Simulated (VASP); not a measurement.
# Al3Co2Ru (P4/mmm) in VASP: single point with LDA

Aim: the single point of Al3Co2Ru with LDA.

Everything below comes from runs of VASP 6.6.1. Logs are shortened: lines on timing, memory, paths and dates and some standing lists are left out, and cuts for length are marked.

## 1. The cell of the first run

It takes space group P4/mmm (No. 123, tetragonal). The conventional cell has a = 2.914 Å, b = 2.914 Å, c = 8.706 Å, α = 90.00°, β = 90.00°, γ = 90.00°. Al (site symmetry 4mm) has 4 Co at 2.51 Å and 4 Ru at 2.56 Å and 6 Al at 2.84 to 3.03 Å within 3.3 Å. Al (site symmetry 4/mmm) has 8 Co at 2.49 Å and 6 Al at 2.84 to 2.91 Å within 3.3 Å. Co (site symmetry 4mm) has 8 Al at 2.49 to 2.51 Å and 5 Co at 2.79 to 2.91 Å and 1 Ru at 2.96 Å within 3.3 Å. Within 3.4 Å of Ru (site symmetry 4/mmm) lie 8 Al at 2.56 Å and 4 Ru at 2.91 Å and 2 Co at 2.96 Å.

## 2. Single point, LDA

INCAR

```
ALGO = Fast
EDIFF = 1E-7
ENCUT = 520
ISIF = 2
ISMEAR = 0
LASPH = True
LCHARG = False
LREAL = False
LWAVE = False
NBANDS = 30
NELM = 80
PREC = Accurate
SIGMA = 0.1
```

KPOINTS

```
k-points
0
Gamma
  12 12 6
```

POSCAR

```
Al3Co2Ru
1.0
    2.9139124931      0.0000000000      0.0000000000
    0.0000000000      2.9139124931      0.0000000000
    0.0000000000      0.0000000000      8.7060118323
Al Co Ru
3 2 1
Direct
    0.0000000000      0.0000000000      0.8259563453
    0.0000000000      0.0000000000      0.1740436547
    0.0000000000      0.0000000000      0.5000000000
    0.5000000000      0.5000000000      0.3396694641
    0.5000000000      0.5000000000      0.6603305359
    0.5000000000      0.5000000000      0.0000000000
```

Potentials or basis: VASP PAW LDA potentials, release 64 (Al, Co, Ru_pv).

The run is started by

```bash
cat potpaw_LDA.64/Al/POTCAR potpaw_LDA.64/Co/POTCAR potpaw_LDA.64/Ru_pv/POTCAR > POTCAR
mpirun -np 1 vasp_std > vasp.out
```

OUTCAR:

```text
EDIFF = 1E-7
   ENCUT = 520
   ISIF = 2
   ISMEAR = 0
   LASPH = True
   LREAL = False
   NELM = 80
   PREC = Accurate

 ion  position               nearest neighbor table
   1  0.000  0.000  0.826-   5 2.51   5 2.51   5 2.51   5 2.51   6 2.56   6 2.56   6 2.56   6 2.56
                             3 2.84   2 3.03
   2  0.000  0.000  0.174-   4 2.51   4 2.51   4 2.51   4 2.51   6 2.56   6 2.56   6 2.56   6 2.56
                             3 2.84   1 3.03
   3  0.000  0.000  0.500-   4 2.49   5 2.49   4 2.49   5 2.49   4 2.49   5 2.49   4 2.49   5 2.49
                             1 2.84   2 2.84
   4  0.500  0.500  0.340-   3 2.49   3 2.49   3 2.49   3 2.49   2 2.51   2 2.51   2 2.51   2 2.51
                             5 2.79   6 2.96
   5  0.500  0.500  0.660-   3 2.49   3 2.49   3 2.49   3 2.49   1 2.51   1 2.51   1 2.51   1 2.51
                             4 2.79   6 2.96
   6  0.500  0.500  0.000-   1 2.56   2 2.56   1 2.56   2 2.56   1 2.56   2 2.56   1 2.56   2 2.56
                             4 2.96   5 2.96

  LATTYP: Found a simple tetragonal cell.
 ALAT       =     2.9139124931
 C/A-ratio  =     2.9877396294

  Lattice vectors:

 A1 = (   2.9139124931,   0.0000000000,   0.0000000000)
 A2 = (   0.0000000000,   2.9139124931,   0.0000000000)
 A3 = (   0.0000000000,   0.0000000000,   8.7060118323)

Analysis of symmetry for initial positions (statically):
=====================================================================
 Subroutine PRICEL returns:
 Original cell was already a primitive cell.

 Routine SETGRP: Setting up the symmetry group for a
 simple tetragonal supercell.

 Subroutine GETGRP returns: Found 16 space group operations
 (whereof 16 operations were pure point group operations)
 out of a pool of 16 trial point group operations.

The static configuration has the point symmetry D_4h.

Analysis of symmetry for dynamics (positions and initial velocities):
=====================================================================
 Subroutine PRICEL returns:
 Original cell was already a primitive cell.

 Routine SETGRP: Setting up the symmetry group for a
 simple tetragonal supercell.

 Subroutine GETGRP returns: Found 16 space group operations
 (whereof 16 operations were pure point group operations)
 out of a pool of 16 trial point group operations.

The dynamic configuration has the point symmetry D_4h.

 Subroutine INISYM returns: Found 16 space group operations
 (whereof 16 operations are pure point group operations),
 and found     1 'primitive' translations

----------------------------------------------------------------------------------------

                                     Primitive cell

  volume of cell :      73.9218

  direct lattice vectors                    reciprocal lattice vectors
     2.913912493  0.000000000  0.000000000     0.343181205  0.000000000  0.000000000
     0.000000000  2.913912493  0.000000000     0.000000000  0.343181205  0.000000000
     0.000000000  0.000000000  8.706011832     0.000000000  0.000000000  0.114863157

  length of vectors
     2.913912493  2.913912493  8.706011832     0.343181205  0.343181205  0.114863157

  position of ions in fractional coordinates (direct lattice)
     0.000000000  0.000000000  0.825956345
     0.000000000  0.000000000  0.174043655
     0.000000000  0.000000000  0.500000000
     0.500000000  0.500000000  0.339669464
     0.500000000  0.500000000  0.660330536
     0.500000000  0.500000000  0.000000000

  ion indices of the primitive-cell ions
   primitive index   ion index
                 1           1
                 2           2
                 3           3
                 4           4
                 5           5
                 6           6

----------------------------------------------------------------------------------------

 KPOINTS: k-points

Automatic generation of k-mesh.
 Grid dimensions read from file:
 generate k-points for:   12   12    6

 Generating k-lattice:

  Cartesian coordinates                     Fractional coordinates (reciprocal lattice)
     0.028598434  0.000000000  0.000000000     0.083333333  0.000000000  0.000000000
     0.000000000  0.028598434  0.000000000     0.000000000  0.083333333  0.000000000
     0.000000000  0.000000000  0.019143859     0.000000000  0.000000000  0.166666667

  Length of vectors
     0.028598434  0.028598434  0.019143859

  Shift w.r.t. Gamma in fractional coordinates (k-lattice)
     0.000000000  0.000000000  0.000000000

 Subroutine IBZKPT returns following result:
 ===========================================

 Found    112 irreducible k-points:

 Following reciprocal coordinates:
            Coordinates               Weight
  0.000000  0.000000  0.000000      1.000000
  0.083333  0.000000  0.000000      4.000000
  0.166667  0.000000  0.000000      4.000000
  0.250000  0.000000  0.000000      4.000000
  0.333333  0.000000  0.000000      4.000000
  0.416667  0.000000  0.000000      4.000000
[... 16 lines left out ...]
  0.333333  0.333333  0.000000      4.000000
  0.416667  0.333333  0.000000      8.000000
 [... further k-points ...]
   k-points           NKPTS =    112   k-points in BZ     NKDIM =    112   number of bands    NBANDS=     30
   number of dos      NEDOS =    301   number of ions     NIONS =      6
   total plane-waves  NPLWV =  40320
   dimension x,y,z NGX =    24 NGY =   24 NGZ =   70
   dimension x,y,z NGXF=    48 NGYF=   48 NGZF=  140
   ions per type =               3   2   1
   NGX,Y,Z   is equivalent  to a cutoff of  13.69, 13.69, 13.37 a.u.
   NGXF,Y,Z  is equivalent  to a cutoff of  27.39, 27.39, 26.73 a.u.
 SYSTEM =  unknown system
   PREC   = accura    normal or accurate (medium, high low for compatibility)
   ISTART =      0    job   : 0-new  1-cont  2-samecut
   ICHARG =      2    charge: 1-file 2-atom 10-const
   ISPIN  =      1    spin polarized calculation?
   LNONCOLLINEAR =      F non collinear calculations
   LSORBIT =      F    spin-orbit coupling
   LASPH  =      T    aspherical Exc in radial PAW
   ENCUT  =  520.0 eV  38.22 Ry    6.18 a.u.   5.42  5.42 16.19*2*pi/ulx,y,z
   NELM   =     80;   NELMIN=  2; NELMDL= -5     # of ELM steps
   EDIFF  = 0.1E-06   stopping-criterion for ELM
   LREAL  =      F    real-space projection
   EDIFFG = 0.1E-05   stopping-criterion for IOM
   NSW    =      0    number of steps for IOM
   IBRION =     -1    ionic relax: 0-MD 1-quasi-New 2-CG
   NFREE  =      0    steps in history (QN), initial steepest desc. (CG)
   ISIF   =      2    stress and relaxation
   ISYM   =      2    0-nonsym 1-usesym 2-fastsym
   POTIM  = 0.5000    time-step for ionic-motion
   TEBEG  =    0.0;   TEEND  =   0.0 temperature during run
   PSTRESS=    0.0 pullay stress
   NELECT =      41.0000    total number of electrons
   NUPDOWN=      -1.0000    fix difference up-down
   EMIN   =  10.00;   EMAX   =-10.00  energy-range for DOS
   EFERMI =   0.00;   METHOD = LEGACY
   ISMEAR =     0;   SIGMA  =   0.10  broadening in eV -4-tet -1-fermi 0-gaus
   EFERMI_NEDOS =   21; number of points for ismear=-14 and -15
   IALGO  =     68    algorithm
   IMIX   =      4    mixing-type and parameters
     AMIX     =   0.40;   BMIX     =  1.00
     AMIX_MAG =   1.60;   BMIX_MAG =  1.00
  volume/ion in A,a.u.               =      12.32        83.14
  Fermi-wavevector in a.u.,A,eV,Ry     =   1.345071  2.541817 24.615895  1.809217
  Thomas-Fermi vector in A             =   2.473014
   LORBIT       =      0    0 simple, 1 ext, 2 COOP (PROOUT), +10 PAW based schemes
   GGA     = CA    functional components
   LHFCALC =     F    Hartree Fock is set to
   AEXX    =    0.0000 exact exchange contribution
   IVDW    =     0    specifies the selected vdW correction
   LEPSILON=     F    determine dielectric tensor
   LRPA    =     F    only Hartree local field effects (RPA)
 non-spin polarized calculation
 RMM-DIIS sequential band-by-band and
 Gauss-broadening in eV      SIGMA  =   0.10
  energy-cutoff  :      520.00
  volume of cell :       73.92
 maximum number of plane-waves:      2025
 NGX is ok and might be reduce to    24
   NGX = 11   NGY = 11   NGZ = 33

 number of electron      41.0000016 magnetization

 Free energy of the ion-electron system (eV)
  ---------------------------------------------------
  ext. energy  EPLUGINS =         0.00000000
  ---------------------------------------------------
  free energy    TOTEN  =       -43.40424003 eV

  energy without entropy =      -43.39128334  energy(sigma->0) =      -43.39776169

 E-fermi :  10.1360     XC(G=0): -12.5520

 val. band max:       10.1299915569   @ k =   0.4167   0.1667   0.5000
 cond. band min:      10.1364289267   @ k =   0.5000   0.3333   0.3333
 fundamental gap:      0.0064373698
 Fermi energy:        10.1359550060

 k-point     1 :       0.0000    0.0000    0.0000
  band No.  band energies     occupation
      1     -31.5508      2.00000
      2     -31.4201      2.00000
      3     -31.4201      2.00000
      4      -0.2675      2.00000
      5       1.7167      2.00000
      6       1.8949      2.00000
[... 22 lines left out ...]
     29      18.6584      0.00000
     30      18.8846      0.00000

 k-point     2 :       0.0833    0.0000    0.0000
  band No.  band energies     occupation
      1     -31.5487      2.00000
      2     -31.4389      2.00000
      3     -31.4185      2.00000
      4      -0.1387      2.00000
      5       1.8222      2.00000
      6       2.0218      2.00000
[... 22 lines left out ...]
     29      18.8176      0.00000
     30      19.1095      0.00000

 k-point     3 :       0.1667    0.0000    0.0000
  band No.  band energies     occupation
      1     -31.5431      2.00000
      2     -31.4900      2.00000
      3     -31.4140      2.00000
      4       0.2431      2.00000
      5       2.1305      2.00000
      6       2.3905      2.00000
[... 682 lines left out ...]
     29      15.7077      0.00000
     30      16.9939      0.00000

 k-point    24 :       0.4167    0.3333    0.0000
  band No.  band energies     occupation
      1     -31.6527      2.00000
      2     -31.5983      2.00000
      3     -31.5005      2.00000
      4       4.0603      2.00000
      5       4.9294      2.00000
      6       5.0851      2.00000
[... 22 lines left out ...]
     29      15.7168      0.00000
     30      15.9325      0.00000

 [... further k-points ...]

------------------------ aborting loop because EDIFF is reached ----------------------------------------

  FORCE on cell =-STRESS in cart. coord.  units (eV):
  Direction    XX          YY          ZZ          XY          YZ          ZX
  --------------------------------------------------------------------------------------
  -------------------------------------------------------------------------------------
  Total       -4.8349952     -4.8349952     -4.8662634      0.0000000      0.0000000      0.0000000
  in kB     -104.7935046   -104.7935046   -105.4712111      0.0000000      0.0000000      0.0000000
  external PRESSURE =    -105.0194067 kB  Pullay stress =       0.0000000 kB

 VOLUME and BASIS-vectors are now :
 -----------------------------------------------------------------------------
  energy-cutoff  :      520.00
  volume of cell :       73.92
      direct lattice vectors                 reciprocal lattice vectors
     2.913912493  0.000000000  0.000000000     0.343181205  0.000000000  0.000000000
     0.000000000  2.913912493  0.000000000     0.000000000  0.343181205  0.000000000
     0.000000000  0.000000000  8.706011832     0.000000000  0.000000000  0.114863157

 POSITION                                       TOTAL-FORCE (eV/Angst)
 -----------------------------------------------------------------------------------
      0.00000      0.00000      7.19079        -0.000000      0.000000     -0.002113
      0.00000      0.00000      1.51523         0.000000      0.000000      0.002113
      0.00000      0.00000      4.35301         0.000000      0.000000      0.000000
      1.45696      1.45696      2.95717         0.000000      0.000000      0.027609
      1.45696      1.45696      5.74885         0.000000     -0.000000     -0.027609
      1.45696      1.45696      0.00000         0.000000      0.000000      0.000000
 -----------------------------------------------------------------------------------
    total drift:                                0.000000     -0.000000     -0.000000

  FREE ENERGIE OF THE ION-ELECTRON SYSTEM (eV)
  ---------------------------------------------------
  free  energy   TOTEN  =       -43.4042400342 eV

  energy  without entropy=      -43.3912833362  energy(sigma->0) =      -43.39776169
```

It took 3.9 min on 1 thread of Intel Xeon Platinum 8488C (Sapphire Rapids), shared host; peak memory 0.34 GiB.

Results:

| Quantity | Value |
| --- | --- |
| Free energy | -43.4042 eV |
| Pressure | -10.5 GPa |
| Largest force | 0.028 eV/Å |
| Band gap on the k mesh | zero (an odd number of electrons rules out a gap without spin polarisation) |

Forces on the atoms (eV/Å):
```
Al   0.000  0.000 -0.002
Al   0.000  0.000  0.002
Al   0.000  0.000  0.000
Co   0.000  0.000  0.028
Co   0.000  0.000 -0.028
Ru   0.000  0.000  0.000
```

Caveat: the cell stands under tension; the run has no spin polarisation.
